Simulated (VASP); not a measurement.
# AgBiBr2 (P1) in VASP: single point with PBE

Aim: the single point of AgBiBr2 with PBE.

All numbers are computed with VASP 6.6.1; they aren't measurements. Logs are shortened: lines on timing, memory, paths and dates and some standing lists are left out, and cuts for length are marked.

## Step 1: The cell of the first run

The typed cell holds 8 atoms: a = 6.640 Å, b = 6.640 Å, c = 6.639 Å, α = 107.27°, β = 107.25°, γ = 114.00°.

## Step 2: Single point, PBE

The input, INCAR:

```
SYSTEM = AgBiBr2
PREC = Accurate
ENCUT = 520
EDIFF = 1E-6
ISMEAR = -1
SIGMA = 0.1
LREAL = .False.
LASPH = .True.
NELM = 100
ALGO = Fast
ISIF = 2
LWAVE = .False.
LCHARG = .False.
GGA = PE
NBANDS = 50
```

The input, KPOINTS:

```
Automatic mesh
0
Gamma
  4 4 3
  0.5 0.5 0
```

The input, POSCAR:

```
AgBiBr2
1.0
   -3.9372196800      3.9378662000      3.6161826200
    3.9370128300     -3.9380270900      3.6161316500
    3.9368939200      3.9377013200     -3.6163574900
Br Bi Ag
4 2 2
Direct
    0.6805520000      0.1811260000      0.8568940000
    0.1815200000      0.3147970000      0.5088660000
    0.3167820000      0.8190430000      0.1383850000
    0.8042910000      0.6805470000      0.5033070000
    0.2531090000      0.2524570000      0.0056620000
    0.7624990000      0.7563530000      0.9895500000
    0.2494560000      0.7456630000      0.5021020000
    0.7537450000      0.2527880000      0.5057850000
```

Potentials or basis: VASP PAW PBE potentials, release 64 (Br, Bi_d, Ag).

Run with:

```sh
cat potpaw_PBE.64/Br/POTCAR potpaw_PBE.64/Bi_d/POTCAR potpaw_PBE.64/Ag/POTCAR > POTCAR
mpirun -np 1 vasp_std > vasp.out
```

OUTCAR:

```text
SYSTEM = AgBiBr2
   PREC = Accurate
   ENCUT = 520
   EDIFF = 1E-6
   ISMEAR = -1
   LREAL = .False.
   LASPH = .True.
   NELM = 100
   ISIF = 2
   GGA = PE

 ion  position               nearest neighbor table
   1  0.681  0.181  0.857-   8 2.65   7 2.71
   2  0.182  0.315  0.509-   8 2.69   7 2.73
   3  0.317  0.819  0.138-   7 2.73   8 2.74   6 3.32
   4  0.804  0.681  0.503-   8 2.73   7 2.81   6 3.23   5 3.34
   5  0.253  0.252  0.006-   4 3.34   6 3.51   6 3.72
   6  0.762  0.756  0.990-   4 3.23   3 3.32   5 3.51   5 3.72
   7  0.249  0.746  0.502-   1 2.71   2 2.73   3 2.73   4 2.81   8 3.59
   8  0.754  0.253  0.506-   1 2.65   2 2.69   4 2.73   3 2.74   7 3.59

  LATTYP: Found a triclinic cell.
 ALAT       =     6.6394779101
 B/A-ratio  =     2.4806133947
 C/A-ratio  =     1.1859225780
 COS(alpha) =     0.0000107449
 COS(beta)  =     0.5929434177
 COS(gamma) =     0.7619714764

  Lattice vectors:

 A1 = (  -3.9368939200,  -3.9377013200,   3.6163574900)
 A2 = (  -0.0000879400,  -7.8758893000,  14.4648034100)
 A3 = (  -7.8739067500,   0.0003257700,   0.0002258400)

Analysis of symmetry for initial positions (statically):
=====================================================================
 Subroutine PRICEL returns:
 Original cell was already a primitive cell.

 Routine SETGRP: Setting up the symmetry group for a
 triclinic supercell.

 Subroutine GETGRP returns: Found  1 space group operations
 (whereof  1 operations were pure point group operations)
 out of a pool of  2 trial point group operations.

The static configuration has the point symmetry C_1 .

Analysis of symmetry for dynamics (positions and initial velocities):
=====================================================================
 Subroutine PRICEL returns:
 Original cell was already a primitive cell.

 Routine SETGRP: Setting up the symmetry group for a
 triclinic supercell.

 Subroutine GETGRP returns: Found  1 space group operations
 (whereof  1 operations were pure point group operations)
 out of a pool of  2 trial point group operations.

The dynamic configuration has the point symmetry C_1 .

 Subroutine INISYM returns: Found  1 space group operations
 (whereof  1 operations are pure point group operations),
 and found     1 'primitive' translations

[... 108 lines left out ...]
   NSW    =      0    number of steps for IOM
   IBRION =     -1    ionic relax: 0-MD 1-quasi-New 2-CG
   NFREE  =      0    steps in history (QN), initial steepest desc. (CG)
   ISIF   =      2    stress and relaxation
   ISYM   =      2    0-nonsym 1-usesym 2-fastsym
   POTIM  = 0.5000    time-step for ionic-motion
   TEBEG  =    0.0;   TEEND  =   0.0 temperature during run
   PSTRESS=    0.0 pullay stress
   NELECT =      80.0000    total number of electrons
   NUPDOWN=      -1.0000    fix difference up-down
   EMIN   =  10.00;   EMAX   =-10.00  energy-range for DOS
   EFERMI =   0.00;   METHOD = LEGACY
   ISMEAR =    -1;   SIGMA  =   0.10  broadening in eV -4-tet -1-fermi 0-gaus
   EFERMI_NEDOS =   21; number of points for ismear=-14 and -15
   IALGO  =     68    algorithm
   IMIX   =      4    mixing-type and parameters
     AMIX     =   0.40;   BMIX     =  1.00
     AMIX_MAG =   1.60;   BMIX_MAG =  1.00
  volume/ion in A,a.u.               =      28.03       189.16
  Fermi-wavevector in a.u.,A,eV,Ry     =   1.161088  2.194138 18.342349  1.348125
  Thomas-Fermi vector in A             =   2.297663
   LORBIT       =      0    0 simple, 1 ext, 2 COOP (PROOUT), +10 PAW based schemes
   GGA     = PE    functional components
   LHFCALC =     F    Hartree Fock is set to
   AEXX    =    0.0000 exact exchange contribution
   IVDW    =     0    specifies the selected vdW correction
   LEPSILON=     F    determine dielectric tensor
   LRPA    =     F    only Hartree local field effects (RPA)
 non-spin polarized calculation
 RMM-DIIS sequential band-by-band and
  energy-cutoff  :      520.00
  volume of cell :      224.24
 maximum number of plane-waves:      6059
 NGX is ok and might be reduce to    50
   NGX = 25   NGY = 25   NGZ = 25

 number of electron      79.9999998 magnetization

 Free energy of the ion-electron system (eV)
  ---------------------------------------------------
  ext. energy  EPLUGINS =         0.00000000
  ---------------------------------------------------
  free energy    TOTEN  =       -20.48541098 eV

  energy without entropy =      -20.31424528  energy(sigma->0) =      -20.39982813

 E-fermi :   4.8074     XC(G=0):  -9.4840

 val. band max:        4.7996132686   @ k =   0.3750   0.3750  -0.0000
 cond. band min:       4.8204384325   @ k =  -0.1250  -0.3750   0.3333
 fundamental gap:      0.0208251639
 Fermi energy:         4.8074163136

 k-point     1 :       0.1250    0.1250    0.0000
  band No.  band energies     occupation
      1     -18.6413      2.00000
      2     -18.6405      2.00000
      3     -18.6143      2.00000
      4     -18.6127      2.00000
      5     -18.5530      2.00000
      6     -18.5405      2.00000
[... 1261 lines left out ...]
     49      10.7835      0.00000
     50      11.3379      0.00000

------------------------ aborting loop because EDIFF is reached ----------------------------------------

  FORCE on cell =-STRESS in cart. coord.  units (eV):
  Direction    XX          YY          ZZ          XY          YZ          ZX
  --------------------------------------------------------------------------------------
  -------------------------------------------------------------------------------------
  Total        2.3635729      2.5452323     -2.1714133      0.1482890     -0.3359660     -0.2391193
  in kB       16.8872979     18.1852215    -15.5143527      1.0594980     -2.4004162     -1.7084638
  external PRESSURE =       6.5193889 kB  Pullay stress =       0.0000000 kB

 VOLUME and BASIS-vectors are now :
 -----------------------------------------------------------------------------
  energy-cutoff  :      520.00
  volume of cell :      224.24
      direct lattice vectors                 reciprocal lattice vectors
    -3.937219680  3.937866200  3.616182620     0.000009219  0.126978047  0.138271153
     3.937012830 -3.938027090  3.616131650     0.127005724  0.000008324  0.138271960
     3.936893920  3.937701320 -3.616357490     0.127007012  0.126980230  0.000006457

 POSITION                                       TOTAL-FORCE (eV/Angst)
 -----------------------------------------------------------------------------------
      1.40711      5.34084      0.01714         0.273900      0.203347     -0.122715
      2.52803      1.47888     -0.04548        -0.072845      0.066044      0.011646
      2.52215     -1.43305      3.60686        -0.175780     -0.060040      0.000411
      1.49412      2.46905      3.54927        -0.122292     -0.071596      0.081534
      0.01967      0.02482      1.80773        -0.020296      0.024726     -0.202283
      3.87140      3.92063      1.91384         0.175366      0.004372      0.284936
      3.93024      0.02301      1.78271         0.022736     -0.058070     -0.127562
      0.01879      3.96429      1.81069        -0.080789     -0.108782      0.074033
 -----------------------------------------------------------------------------------
    total drift:                                0.000002     -0.000897      0.000088

  FREE ENERGIE OF THE ION-ELECTRON SYSTEM (eV)
  ---------------------------------------------------
  free  energy   TOTEN  =       -20.4854109778 eV

  energy  without entropy=      -20.3142452769  energy(sigma->0) =      -20.39982813
```

OSZICAR:

```text
N       E                     dE             d eps       ncg     rms          rms(c)
DAV:   1     0.782964028755E+03    0.78296E+03   -0.37320E+04  2400   0.161E+03
DAV:   2     0.811207706162E+02   -0.70184E+03   -0.67310E+03  2472   0.403E+02
DAV:   3    -0.154703113184E+02   -0.96591E+02   -0.92185E+02  2882   0.158E+02
DAV:   4    -0.209007794464E+02   -0.54305E+01   -0.53536E+01  2632   0.397E+01
DAV:   5    -0.210823264281E+02   -0.18155E+00   -0.18115E+00  3110   0.769E+00    0.142E+01
RMM:   6    -0.205088170428E+02    0.57351E+00   -0.12743E+00  2519   0.423E+00    0.837E+00
RMM:   7    -0.204920641429E+02    0.16753E-01   -0.43598E-01  2663   0.206E+00    0.198E+00
RMM:   8    -0.204842792967E+02    0.77848E-02   -0.37878E-02  3327   0.143E+00    0.591E-01
RMM:   9    -0.204852257665E+02   -0.94647E-03   -0.16886E-02  3572   0.615E-01    0.111E-01
RMM:  10    -0.204853360342E+02   -0.11027E-03   -0.29434E-03  3855   0.300E-01    0.629E-02
RMM:  11    -0.204853906888E+02   -0.54655E-04   -0.59104E-04  3646   0.115E-01    0.364E-02
RMM:  12    -0.204854107118E+02   -0.20023E-04   -0.10013E-04  3694   0.491E-02    0.918E-03
RMM:  13    -0.204854111162E+02   -0.40449E-06   -0.19656E-05  3767   0.224E-02    0.555E-03
RMM:  14    -0.204854109778E+02    0.13842E-06   -0.45712E-06  2077   0.114E-02
   1 F= -.20485411E+02 E0= -.20399828E+02  d E =-.171166E+00
```

stdout:

```text
POSCAR found type information on POSCAR BrBiAg
 POSCAR found :  3 types and       8 ions
 scaLAPACK will be used
 LDA part: xc-table for (Slater+PW92), standard interpolation
 POSCAR, INCAR and KPOINTS ok, starting setup
 FFT: planning ... GRIDC
 FFT: planning ... GRID_SOFT
 FFT: planning ... GRID
 WAVECAR not read
 entering main loop
```

Run time: 4.3 min. Hardware: 1 thread of Intel Xeon Platinum 8488C (Sapphire Rapids), shared host; peak memory 0.49 GiB.

Results:

* Free energy: -20.4854 eV
* Pressure: 0.7 GPa
* Largest force: 0.363 eV/Å
* Band gap on the k mesh: zero (bands 40 and 41 overlap by 1.35 eV)

Forces on the atoms (eV/Å):
```
Br   0.274  0.203 -0.123
Br  -0.073  0.066  0.012
Br  -0.176 -0.060  0.000
Br  -0.122 -0.072  0.082
Bi  -0.020  0.025 -0.202
Bi   0.175  0.004  0.285
Ag   0.023 -0.058 -0.128
Ag  -0.081 -0.109  0.074
```

Stress tensor (GPa, compression positive):
```
 1.69  0.11 -0.17
 0.11  1.82 -0.24
-0.17 -0.24 -1.55
```

Caveat: spin-orbit coupling is left out, which moves the levels of the heavy elements.
